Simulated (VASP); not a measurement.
# PrCo2Sb2 in VASP: density of states with PBE

Aim: the density of states of PrCo2Sb2 with PBE.

Everything below comes from runs of VASP 6.6.1. Logs are shortened: lines on timing, memory, paths and dates and some standing lists are left out, and cuts for length are marked.

**1. The cell of the first run**

The typed cell holds 5 atoms: a = 4.572 Å, b = 4.572 Å, c = 7.413 Å, α = 90.00°, β = 90.00°, γ = 120.00°.

**2. Density of states, PBE, collinear spin, ferrimagnetic start**

File POSCAR:

```
PrCo2Sb2
1.0
    4.5715449900      0.0000000000      0.0000000000
   -2.2857724900      3.9590755800      0.0000000000
    0.0000000000      0.0000000000      7.4127836900
Sb Pr Co
2 1 2
Direct
    0.6667000000      0.3333000000      0.2452900000
    0.3333000000      0.6667000000      0.7547100000
    0.0000000000      0.0000000000      0.0000000000
    0.6667000000      0.3333000000      0.6317000000
    0.3333000000      0.6667000000      0.3683000000
```

File INCAR.step1:

```
PREC = Accurate
ENCUT = 520
EDIFF = 1E-6
ISMEAR = -1
SIGMA = 0.1
LREAL = F
LASPH = T
NELM = 150
ALGO = Normal
ISIF = 2
LWAVE = F
LCHARG = T
ISPIN = 2
MAGMOM = 0 0 2 -3 3
LMAXMIX = 6
GGA = PE
NBANDS = 32
```

File KPOINTS.step1:

```
regular mesh
0
Gamma
  6 6 3
```

File INCAR.step2:

```
PREC = Accurate
ENCUT = 520
EDIFF = 1E-6
ISMEAR = -5
SIGMA = 0.1
LREAL = F
LASPH = T
NELM = 150
ALGO = Normal
ISIF = 2
LWAVE = F
LCHARG = F
ISPIN = 2
MAGMOM = 0 0 2 -3 3
LORBIT = 11
LMAXMIX = 6
GGA = PE
NEDOS = 1001
ICHARG = 11
```

File KPOINTS.step2:

```
regular mesh
0
Gamma
  9 9 5
```

Potentials or basis: VASP PAW PBE potentials, release 64 (Sb, Pr, Co).

The run is started by

```console
> cat potpaw_PBE.64/Sb/POTCAR potpaw_PBE.64/Pr/POTCAR potpaw_PBE.64/Co/POTCAR > POTCAR
> cp INCAR.step1 INCAR
> cp KPOINTS.step1 KPOINTS
> mpirun -np 1 vasp_std > vasp.out
> cp INCAR.step2 INCAR
> cp KPOINTS.step2 KPOINTS
> mpirun -np 1 vasp_std > vasp.out
```

OUTCAR:

```text
PREC = Accurate
   ENCUT = 520
   EDIFF = 1E-6
   ISMEAR = -5
   LREAL = F
   LASPH = T
   NELM = 150
   ISIF = 2
   ISPIN = 2
   LORBIT = 11
   GGA = PE
   ICHARG = 11

 ion  position               nearest neighbor table
   1  0.667  0.333  0.245-   5 2.79   5 2.79   5 2.79   4 2.86   3 3.20   3 3.21   3 3.21
   2  0.333  0.667  0.755-   4 2.79   4 2.79   4 2.79   5 2.86   3 3.20   3 3.21   3 3.21
   3  0.000  0.000  0.000-   1 3.20   2 3.20   1 3.21   2 3.21   1 3.21   2 3.21
   4  0.667  0.333  0.632-   2 2.79   2 2.79   2 2.79   1 2.86
   5  0.333  0.667  0.368-   1 2.79   1 2.79   1 2.79   2 2.86

  LATTYP: Found a hexagonal cell.
 ALAT       =     4.5715449900
 C/A-ratio  =     1.6215051380

  Lattice vectors:

 A1 = (   4.5715449900,   0.0000000000,   0.0000000000)
 A2 = (  -2.2857724900,   3.9590755800,   0.0000000000)
 A3 = (   0.0000000000,   0.0000000000,   7.4127836900)

Analysis of symmetry for initial positions (statically):
=====================================================================
 Subroutine PRICEL returns:
 Original cell was already a primitive cell.

 Routine SETGRP: Setting up the symmetry group for a
 hexagonal supercell.

 Subroutine GETGRP returns: Found  4 space group operations
 (whereof  4 operations were pure point group operations)
 out of a pool of 24 trial point group operations.

The static configuration has the point symmetry C_2h.

Analysis of symmetry for dynamics (positions and initial velocities):
=====================================================================
 Subroutine PRICEL returns:
 Original cell was already a primitive cell.

 Routine SETGRP: Setting up the symmetry group for a
 hexagonal supercell.

 Subroutine GETGRP returns: Found  4 space group operations
 (whereof  4 operations were pure point group operations)
 out of a pool of 24 trial point group operations.

The dynamic configuration has the point symmetry C_2h.

Analysis of structural, dynamic, and magnetic symmetry:
=====================================================================
 Subroutine PRICEL returns:
 Original cell was already a primitive cell.

 Routine SETGRP: Setting up the symmetry group for a
 hexagonal supercell.

 Subroutine GETGRP returns: Found  2 space group operations
 (whereof  2 operations were pure point group operations)
 out of a pool of 24 trial point group operations.

The overall configuration has the point symmetry C_1h.

 Subroutine INISYM returns: Found  2 space group operations
 (whereof  2 operations are pure point group operations),
 and found     1 'primitive' translations

----------------------------------------------------------------------------------------

                                     Primitive cell

  volume of cell :     134.1647

  direct lattice vectors                    reciprocal lattice vectors
     4.571544990  0.000000000  0.000000000     0.218744429  0.126292108  0.000000000
    -2.285772490  3.959075580  0.000000000     0.000000000  0.252584216  0.000000000
     0.000000000  0.000000000  7.412783690     0.000000000  0.000000000  0.134902088

  length of vectors
     4.571544990  4.571546273  7.412783690     0.252584287  0.252584216  0.134902088

  position of ions in fractional coordinates (direct lattice)
     0.666700000  0.333300000  0.245290000
     0.333300000  0.666700000  0.754710000
     0.000000000  0.000000000  0.000000000
     0.666700000  0.333300000  0.631700000
     0.333300000  0.666700000  0.368300000

  ion indices of the primitive-cell ions
   primitive index   ion index
                 1           1
                 2           2
                 3           3
                 4           4
                 5           5

----------------------------------------------------------------------------------------

 KPOINTS: regular mesh

Automatic generation of k-mesh.
 Grid dimensions read from file:
 generate k-points for:    9    9    5

 Generating k-lattice:

  Cartesian coordinates                     Fractional coordinates (reciprocal lattice)
     0.024304937  0.014032456  0.000000000     0.111111111  0.000000000  0.000000000
     0.000000000  0.028064913  0.000000000     0.000000000  0.111111111  0.000000000
     0.000000000  0.000000000  0.026980418     0.000000000  0.000000000  0.200000000

  Length of vectors
     0.028064921  0.028064913  0.026980418

  Shift w.r.t. Gamma in fractional coordinates (k-lattice)
     0.000000000  0.000000000  0.000000000

 TETIRR: Found    611 inequivalent tetrahedra from     2430

 Subroutine IBZKPT returns following result:
 ===========================================

 Found    115 irreducible k-points:

 Following reciprocal coordinates:
            Coordinates               Weight
  0.000000  0.000000  0.000000      1.000000
  0.111111  0.000000  0.000000      4.000000
 -0.111111  0.111111  0.000000      2.000000
  0.222222  0.000000  0.000000      4.000000
 -0.222222  0.222222  0.000000      2.000000
  0.333333  0.000000  0.000000      4.000000
[... 16 lines left out ...]
 -0.222222 -0.444444  0.000000      4.000000
  0.444444  0.333333  0.000000      4.000000
 [... further k-points ...]
   k-points           NKPTS =    115   k-points in BZ     NKDIM =    115   number of bands    NBANDS=     25
   number of dos      NEDOS =   1001   number of ions     NIONS =      5
   total plane-waves  NPLWV =  72576
   dimension x,y,z NGX =    36 NGY =   36 NGZ =   56
   dimension x,y,z NGXF=    72 NGYF=   72 NGZF=  112
   ions per type =               2   1   2
   NGX,Y,Z   is equivalent  to a cutoff of  13.09, 13.09, 12.56 a.u.
   NGXF,Y,Z  is equivalent  to a cutoff of  26.18, 26.18, 25.12 a.u.
 SYSTEM =  unknown system
   PREC   = accura    normal or accurate (medium, high low for compatibility)
   ISTART =      0    job   : 0-new  1-cont  2-samecut
   ICHARG =     11    charge: 1-file 2-atom 10-const
   ISPIN  =      2    spin polarized calculation?
   LNONCOLLINEAR =      F non collinear calculations
   LSORBIT =      F    spin-orbit coupling
   LASPH  =      T    aspherical Exc in radial PAW
   ENCUT  =  520.0 eV  38.22 Ry    6.18 a.u.   8.50  8.50 13.78*2*pi/ulx,y,z
   NELM   =    150;   NELMIN=  2; NELMDL=  0     # of ELM steps
   EDIFF  = 0.1E-05   stopping-criterion for ELM
   LREAL  =      F    real-space projection
   EDIFFG = 0.1E-04   stopping-criterion for IOM
   NSW    =      0    number of steps for IOM
   IBRION =     -1    ionic relax: 0-MD 1-quasi-New 2-CG
   NFREE  =      0    steps in history (QN), initial steepest desc. (CG)
   ISIF   =      2    stress and relaxation
   ISYM   =      2    0-nonsym 1-usesym 2-fastsym
   POTIM  = 0.5000    time-step for ionic-motion
   TEBEG  =    0.0;   TEEND  =   0.0 temperature during run
   PSTRESS=    0.0 pullay stress
   NELECT =      41.0000    total number of electrons
   NUPDOWN=      -1.0000    fix difference up-down
   EMIN   =  10.00;   EMAX   =-10.00  energy-range for DOS
   EFERMI =   0.00;   METHOD = LEGACY
   ISMEAR =    -5;   SIGMA  =   0.10  broadening in eV -4-tet -1-fermi 0-gaus
   EFERMI_NEDOS =   21; number of points for ismear=-14 and -15
   IALGO  =     38    algorithm
   IMIX   =      4    mixing-type and parameters
     AMIX     =   0.40;   BMIX     =  1.00
     AMIX_MAG =   1.60;   BMIX_MAG =  1.00
  volume/ion in A,a.u.               =      26.83       181.08
  Fermi-wavevector in a.u.,A,eV,Ry     =   1.102698  2.083798 16.543919  1.215944
  Thomas-Fermi vector in A             =   2.239145
   LORBIT       =     11    0 simple, 1 ext, 2 COOP (PROOUT), +10 PAW based schemes
   GGA     = PE    functional components
   LHFCALC =     F    Hartree Fock is set to
   AEXX    =    0.0000 exact exchange contribution
   IVDW    =     0    specifies the selected vdW correction
   LEPSILON=     F    determine dielectric tensor
   LRPA    =     F    only Hartree local field effects (RPA)
 spin polarized calculation
 Fermi weights with tetrahedron method with Bloechl corrections
  energy-cutoff  :      520.00
  volume of cell :      134.16
 maximum number of plane-waves:      3657
 NGX is ok and might be reduce to    36

 number of electron      41.0000000 magnetization       2.1342856

 Free energy of the ion-electron system (eV)
  ---------------------------------------------------
  ext. energy  EPLUGINS =         0.00000000
  ---------------------------------------------------
  free energy    TOTEN  =       -27.65206562 eV

  energy without entropy =      -27.65206562  energy(sigma->0) =      -27.65206562

 E-fermi :   5.7169     XC(G=0):  -9.7320

 val. band max:        5.7240049168   @ k =   0.4444   0.0000   0.4000
 cond. band min:       5.7151378055   @ k =   0.1111   0.1111   0.4000
 fundamental gap:     -0.0088671113
 Fermi energy:         5.7168824630

 spin component 1

 k-point     1 :       0.0000    0.0000    0.0000
  band No.  band energies     occupation
      1     -30.4262      1.00000
      2     -12.5224      1.00000
      3     -12.3802      1.00000
      4     -12.3801      1.00000
      5      -4.1705      1.00000
      6      -3.0146      1.00000
[... 17 lines left out ...]
     24       5.7843      0.00000
     25       5.9143      0.00000

 k-point     2 :       0.1111    0.0000    0.0000
  band No.  band energies     occupation
      1     -30.4253      1.00000
      2     -12.5164      1.00000
      3     -12.4018      1.00000
      4     -12.3845      1.00000
      5      -4.0754      1.00000
      6      -3.0137      1.00000
[... 17 lines left out ...]
     24       5.8293      0.00000
     25       5.9032      0.00000
[... 586 lines left out ...]
     24       5.7489      0.00000
     25       5.8133      0.00000

 k-point    24 :       0.4444    0.3333    0.0000
  band No.  band energies     occupation
      1     -30.4182      1.00000
      2     -12.5302      1.00000
      3     -12.4679      1.00000
      4     -12.4594      1.00000
      5      -3.1108      1.00000
      6      -3.0098      1.00000
[... 17 lines left out ...]
     24       5.7487      0.00000
     25       5.8008      0.00000

 [... further k-points ...]

 spin component 2

 k-point     1 :       0.0000    0.0000    0.0000
  band No.  band energies     occupation
      1     -29.4021      1.00000
      2     -11.7793      1.00000
      3     -11.6230      1.00000
      4     -11.6229      1.00000
      5      -4.1683      1.00000
      6      -3.0063      1.00000
[... 17 lines left out ...]
     24       7.2204      0.00000
     25       7.2206      0.00000

 k-point     2 :       0.1111    0.0000    0.0000
  band No.  band energies     occupation
      1     -29.4011      1.00000
      2     -11.7721      1.00000
      3     -11.6477      1.00000
      4     -11.6277      1.00000
      5      -4.0720      1.00000
      6      -3.0073      1.00000
[... 17 lines left out ...]
     24       7.1964      0.00000
     25       7.2124      0.00000
[... 586 lines left out ...]
     24       7.1478      0.00000
     25       7.1744      0.00000

 k-point    24 :       0.4444    0.3333    0.0000
  band No.  band energies     occupation
      1     -29.3931      1.00000
      2     -11.7937      1.00000
      3     -11.7172      1.00000
      4     -11.7092      1.00000
      5      -3.0985      1.00000
      6      -3.0224      1.00000
[... 17 lines left out ...]
     24       7.1477      0.00000
     25       7.1756      0.00000

 [... further k-points ...]
[... 5 lines left out ...]
  --------------------------------------------------------------------------------------
  -------------------------------------------------------------------------------------
  Total      -11.5114627    -11.5264090    -13.1560694     -0.0129363      0.0031725     -0.0054945
  in kB     -137.4684311   -137.6469169   -157.1081154     -0.1544842      0.0378860     -0.0656141
  external PRESSURE =    -144.0744878 kB  Pullay stress =       0.0000000 kB

 VOLUME and BASIS-vectors are now :
 -----------------------------------------------------------------------------
  energy-cutoff  :      520.00
  volume of cell :      134.16
      direct lattice vectors                 reciprocal lattice vectors
     4.571544990  0.000000000  0.000000000     0.218744429  0.126292108  0.000000000
    -2.285772490  3.959075580  0.000000000     0.000000000  0.252584216  0.000000000
     0.000000000  0.000000000  7.412783690     0.000000000  0.000000000  0.134902088

 POSITION                                       TOTAL-FORCE (eV/Angst)
 -----------------------------------------------------------------------------------
      2.28600      1.31956      1.81828        -0.000309      0.000179      1.415771
     -0.00023      2.63952      5.59450         0.003398     -0.001962     -1.424944
      0.00000      0.00000      0.00000        -0.000860      0.000497     -0.087302
      2.28600      1.31956      4.68266        -0.000213      0.000123      0.019051
     -0.00023      2.63952      2.73013        -0.002016      0.001164      0.077424
 -----------------------------------------------------------------------------------
    total drift:                               -0.000012      0.000007     -0.029172

  FREE ENERGIE OF THE ION-ELECTRON SYSTEM (eV)
  ---------------------------------------------------
  free  energy   TOTEN  =       -27.6520656221 eV

  energy  without entropy=      -27.6520656221  energy(sigma->0) =      -27.65206562

 total charge

# of ion       s       p       d       f       tot
--------------------------------------------------
    1        1.115   1.320   0.030   0.000   2.465
    2        1.115   1.330   0.029   0.000   2.474
    3        1.955   5.351   0.475   2.041   9.823
    4        0.318   0.238   7.232   0.000   7.788
    5        0.318   0.235   7.280   0.000   7.832
--------------------------------------------------
tot          4.821   8.474  15.046   2.041  30.382

 magnetization (x)

# of ion       s       p       d       f       tot
--------------------------------------------------
    1        0.001  -0.007   0.001   0.000  -0.006
    2       -0.007  -0.034   0.002   0.000  -0.040
    3       -0.017  -0.041   0.028   1.904   1.874
    4       -0.022  -0.023  -1.793   0.000  -1.837
    5        0.014   0.015   1.685   0.000   1.714
--------------------------------------------------
tot         -0.032  -0.090  -0.077   1.904   1.706
```

Wall time 62 min (1 thread of AMD EPYC 7R43 (Zen 3), shared host); peak memory 0.76 GiB.

Results:

| Item | Value |
| --- | --- |
| Net moment | 2.13 μB per cell |
| Site moments | Sb -0.01, -0.04; Pr +1.87; Co -1.84, +1.71 μB |
| Valence electrons inside the program's atomic spheres | Sb 2.46, 2.47; Pr 9.82; Co 7.79, 7.83 |

Caveat: the magnetic or orbital state may not be the lowest; spin-orbit coupling is left out, which moves the levels of the heavy elements; without U or exact exchange the f levels are misplaced, which can close gaps and shift moments and volumes; tetrahedron occupations give inexact forces and stress in metals. The state reached can hang on the start; a lower one may exist.
